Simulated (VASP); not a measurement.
# Ir (P6_3/mmc) in VASP: further runs, part 2 of 2

VASP 6.6.1.

## 3. Single point, PBE

The input, INCAR:

```
SYSTEM = Ir
PREC = Accurate
ENCUT = 520
EDIFF = 1E-6
ISMEAR = 0
SIGMA = 0.15
LREAL = .FALSE.
LASPH = .TRUE.
NELM = 100
ALGO = Fast
ISIF = 2
LWAVE = .FALSE.
LCHARG = .FALSE.
GGA = PE
NBANDS = 16
```

The input, KPOINTS:

```
Automatic mesh
0
G
  24 24 12
  0 0 0
```

The input, POSCAR:

```
Ir
1.0
    2.6653403988      0.0000000000      0.0000000000
   -1.3326701994      2.3082524951      0.0000000000
    0.0000000000      0.0000000000      4.7550262051
Ir
2
Direct
    0.6666666667      0.3333333333      0.7500000000
    0.3333333333      0.6666666667      0.2500000000
```

Potentials or basis: VASP PAW PBE potentials, release 64 (Ir).

Command:

```console
$ cat potpaw_PBE.64/Ir/POTCAR > POTCAR
$ mpirun -np 1 vasp_std > vasp.out
```

OUTCAR:

```text
SYSTEM = Ir
   PREC = Accurate
   ENCUT = 520
   EDIFF = 1E-6
   ISMEAR = 0
   LREAL = .FALSE.
   LASPH = .TRUE.
   NELM = 100
   ISIF = 2
   GGA = PE

 ion  position               nearest neighbor table
   1  0.667  0.333  0.750-   2 2.83   2 2.83   2 2.83   2 2.83   2 2.83   2 2.83
   2  0.333  0.667  0.250-   1 2.83   1 2.83   1 2.83   1 2.83   1 2.83   1 2.83

  LATTYP: Found a hexagonal cell.
 ALAT       =     2.6653403988
 C/A-ratio  =     1.7840221111

  Lattice vectors:

 A1 = (   2.6653403988,   0.0000000000,   0.0000000000)
 A2 = (  -1.3326701994,   2.3082524951,   0.0000000000)
 A3 = (   0.0000000000,   0.0000000000,   4.7550262051)

Analysis of symmetry for initial positions (statically):
=====================================================================
 Subroutine PRICEL returns:
 Original cell was already a primitive cell.

 Routine SETGRP: Setting up the symmetry group for a
 hexagonal supercell.

 Subroutine GETGRP returns: Found 24 space group operations
 (whereof 12 operations were pure point group operations)
 out of a pool of 24 trial point group operations.

The static configuration has the point symmetry D_3d.
 The point group associated with its full space group is D_6h.

Analysis of symmetry for dynamics (positions and initial velocities):
=====================================================================
 Subroutine PRICEL returns:
 Original cell was already a primitive cell.

 Routine SETGRP: Setting up the symmetry group for a
 hexagonal supercell.

 Subroutine GETGRP returns: Found 24 space group operations
 (whereof 12 operations were pure point group operations)
 out of a pool of 24 trial point group operations.

The dynamic configuration has the point symmetry D_3d.
 The point group associated with its full space group is D_6h.

 Subroutine INISYM returns: Found 24 space group operations
 (whereof 12 operations are pure point group operations),
[... 115 lines left out ...]
     AMIX     =   0.40;   BMIX     =  1.00
     AMIX_MAG =   1.60;   BMIX_MAG =  1.00
  volume/ion in A,a.u.               =      14.63        98.71
  Fermi-wavevector in a.u.,A,eV,Ry     =   1.392417  2.631287 26.379323  1.938826
  Thomas-Fermi vector in A             =   2.516162
   LORBIT       =      0    0 simple, 1 ext, 2 COOP (PROOUT), +10 PAW based schemes
   GGA     = PE    functional components
   LHFCALC =     F    Hartree Fock is set to
   AEXX    =    0.0000 exact exchange contribution
   IVDW    =     0    specifies the selected vdW correction
   LEPSILON=     F    determine dielectric tensor
   LRPA    =     F    only Hartree local field effects (RPA)
 non-spin polarized calculation
 RMM-DIIS sequential band-by-band and
 Gauss-broadening in eV      SIGMA  =   0.15
  energy-cutoff  :      520.00
  volume of cell :       29.25
 maximum number of plane-waves:       810
 NGX is ok and might be reduce to    20

 number of electron      18.0000000 magnetization

 Free energy of the ion-electron system (eV)
  ---------------------------------------------------
  ext. energy  EPLUGINS =         0.00000000
  ---------------------------------------------------
  free energy    TOTEN  =       -17.37137119 eV

  energy without entropy =      -17.34301961  energy(sigma->0) =      -17.35719540

 E-fermi :   9.8169     XC(G=0): -13.7796

 val. band max:        9.8137953945   @ k =   0.4583   0.0417   0.4167
 cond. band min:       9.8185637955   @ k =   0.0417  -0.0000   0.4167
 fundamental gap:      0.0047684010
 Fermi energy:         9.8169195507

 k-point     1 :       0.0000    0.0000    0.0000
  band No.  band energies     occupation
      1      -0.9265      2.00000
      2       1.7998      2.00000
      3       5.3209      2.00000
      4       6.2954      2.00000
      5       6.2954      2.00000
      6       6.7211      2.00000
[... 433 lines left out ...]
      3       3.3408      2.00000
      4       6.0421      2.00000
      5       6.6399      2.00000
      6       6.7236      2.00000
[... 8 lines left out ...]
     15      20.6984      0.00000
     16      22.5992      0.00000

 [... further k-points ...]

------------------------ aborting loop because EDIFF is reached ----------------------------------------

  FORCE on cell =-STRESS in cart. coord.  units (eV):
  Direction    XX          YY          ZZ          XY          YZ          ZX
  --------------------------------------------------------------------------------------
  -------------------------------------------------------------------------------------
  Total        2.5300132      2.5300132     -3.5982207      0.0000000      0.0000000      0.0000000
  in kB      138.5621022    138.5621022   -197.0649893      0.0000000      0.0000000      0.0000000
  external PRESSURE =      26.6864050 kB  Pullay stress =       0.0000000 kB

 VOLUME and BASIS-vectors are now :
 -----------------------------------------------------------------------------
  energy-cutoff  :      520.00
  volume of cell :       29.25
      direct lattice vectors                 reciprocal lattice vectors
     2.665340399  0.000000000  0.000000000     0.375186599  0.216614084  0.000000000
    -1.332670199  2.308252495  0.000000000     0.000000000  0.433228168  0.000000000
     0.000000000  0.000000000  4.755026205     0.000000000  0.000000000  0.210303783

 POSITION                                       TOTAL-FORCE (eV/Angst)
 -----------------------------------------------------------------------------------
      1.33267      0.76942      3.56627        -0.000000      0.000000      0.000000
     -0.00000      1.53883      1.18876         0.000000     -0.000000      0.000000
 -----------------------------------------------------------------------------------
    total drift:                               -0.000000      0.000000     -0.000000

  FREE ENERGIE OF THE ION-ELECTRON SYSTEM (eV)
  ---------------------------------------------------
  free  energy   TOTEN  =       -17.3713711888 eV

  energy  without entropy=      -17.3430196077  energy(sigma->0) =      -17.35719540
```

OSZICAR:

```text
N       E                     dE             d eps       ncg     rms          rms(c)
DAV:   1     0.142042680746E+03    0.14204E+03   -0.84617E+03 13664   0.113E+03
DAV:   2    -0.146898635930E+02   -0.15673E+03   -0.14123E+03 13704   0.306E+02
[... 12 lines left out ...]
RMM:  15    -0.173715222463E+02   -0.81553E-04   -0.17248E-05 15860   0.483E-02    0.278E-01
RMM:  16    -0.173714628796E+02    0.59367E-04   -0.15539E-05 15411   0.484E-02    0.253E-01
RMM:  17    -0.173713716670E+02    0.91213E-04   -0.38235E-04 23719   0.187E-01    0.365E-02
RMM:  18    -0.173713747321E+02   -0.30651E-05   -0.71429E-06 16164   0.298E-02    0.289E-02
RMM:  19    -0.173713720859E+02    0.26461E-05   -0.24016E-06 10875   0.194E-02    0.972E-03
RMM:  20    -0.173713711888E+02    0.89718E-06   -0.23530E-06 10544   0.146E-02
   1 F= -.17371371E+02 E0= -.17357195E+02  d E =-.283516E-01
```

Wall time 2.1 min (1 thread of Intel Xeon 6975P-C (Granite Rapids), shared host); peak memory 0.28 GiB.

What came out:

```yaml
Free_energy: -17.3714 eV
Pressure: 2.7 GPa
Band_gap_on_the_k_mesh: zero (bands 9 and 10 overlap by 3.45 eV)
```

Caveat: the stress differs along the axes, from -20 to 14 GPa; spin-orbit coupling is left out, which moves the levels of the heavy elements.
